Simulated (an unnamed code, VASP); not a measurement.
# ZnO in VASP and in the unnamed code

File INCAR:

```
PREC = Accurate
ENCUT = 520
EDIFF = 1E-6
ISMEAR = 0
SIGMA = 0.1
LREAL = False
LASPH = True
NELM = 100
ALGO = Normal
ISIF = 2
LWAVE = False
LCHARG = False
GGA = PE
NBANDS = 26
```

Contents of KPOINTS:

```
Automatic mesh
0
Gamma
  6 6 4
```

The input POSCAR:

```
ZnO
1.0
    3.4745121676      0.0000000000      0.0000000000
   -1.7372560838      3.0090158029      0.0000000000
    0.0000000000      0.0000000000      5.6835780052
Zn O
2 2
Direct
    0.3333333333      0.6666666667      0.0000000000
    0.6666666667      0.3333333333      0.5000000000
    0.3333333333      0.6666666667      0.3850000000
    0.6666666667      0.3333333333      0.8850000000
```

Input for the unnamed code:

```yaml
crystal:
  lattice:
    - [3.4745121676, 0.0, 0.0]
    - [-1.7372560838, 3.0090158029, 0.0]
    - [0.0, 0.0, 5.6835780052]
  atoms:
    - { symbol: Zn, position: [0.3333333333, 0.6666666667, 0.0] }
    - { symbol: Zn, position: [0.6666666667, 0.3333333333, 0.5] }
    - { symbol: O, position: [0.3333333333, 0.6666666667, 0.385] }
    - { symbol: O, position: [0.6666666667, 0.3333333333, 0.885] }
basis:
  ecutwfc: 420
kpoints:
  mp_grid: { grid: [6, 6, 4] }
hamiltonian:
  xc: pbe
scf:
  occupations: { method: gaussian, width: 0.1 }
output:
  forces: true
  stress: true
  eigenvalues: true
```

Alike in both runs: task single point; functional PBE; k mesh 6 × 6 × 4; occupations gaussian, width 0.1 eV; no spin polarisation.

|  | VASP | unnamed code |
| --- | --- | --- |
| version | VASP 6.6.1 | unnamed code |
| potentials or method | VASP PAW PBE potentials, release 64 (Zn, O) | scalar-relativistic, plane waves, PAW |
| plane-wave cutoff (eV) | 520 | 420 |
| valence electrons in the cell | 36 | 36 |

```tsv
	VASP	unnamed code	unnamed code less VASP
gap on the k mesh at the Fermi level (eV)	0.44	0.45	+0.015
least direct gap on the mesh (eV)	0.44	0.45	+0.015
pressure (GPa)	-15.3	-15.8	-0.44
traceless stress, the component that is largest in VASP (GPa)	-0.64	-0.53	+0.111
rms of the force components (eV/Å)	0.034	0.028	-0.0056
```

Atom by atom the forces differ by 0.006 eV/Å (rms over components). The functional is the same, so the differences come from potentials, cutoffs and numerics.

How long it took:

- unnamed code: 3.6 s of wall time on 1 thread (processor not recorded), started by `dft run input.yaml --threads 1 --pin off --max-ram 1331MiB --backend cpu --events-out ev --progress --plain --runs-dir out`.

Each time is that of a single run on a shared host, so it is rough. A run may also have computed things that aren't shown. The unnamed code was a development build.
